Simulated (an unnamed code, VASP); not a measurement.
# Two plane-wave programs on K

```
K
1.0
    -2.61800    2.61800    2.61800
     2.61800   -2.61800    2.61800
     2.61800    2.61800   -2.61800
K
1
Cartesian
  0.0000 0.0000 0.0000
```

Alike in both runs: task single point; functional RPBE; k mesh 6 × 6 × 6; occupations gaussian, width 0.1 eV; no spin polarisation.

|  | VASP | unnamed code |
| --- | --- | --- |
| version | VASP 6.6.1 | unnamed code |
| potentials or method | VASP PAW PBE potentials, release 64 (K_sv) | scalar-relativistic, plane waves, PAW |
| plane-wave cutoff (eV) | 500 | 420 |
| valence electrons in the cell | 9 | 9 |

|  | VASP | unnamed code | unnamed code less VASP |
| --- | --- | --- | --- |
| gap on the k mesh at the Fermi level (eV) | none | none | - |
| pressure (GPa) | 0.5 | 0.5 | +0.01 |

VASP's potentials were made for PBE, not for RPBE. A gap of «none» marks a metal or a gap that the smearing closes.

How long it took:

- unnamed code: 2.5 s of wall time on 1 thread (processor not recorded), started by `dft run input.yaml --threads 1 --pin off --max-ram 1331MiB --backend cpu --events-out ev --progress --plain --runs-dir out`.

Each run was timed once on a host shared with other jobs, which can slow it. A time includes anything else that the run computed. The unnamed code was a development build. These times show the scale of the cost.
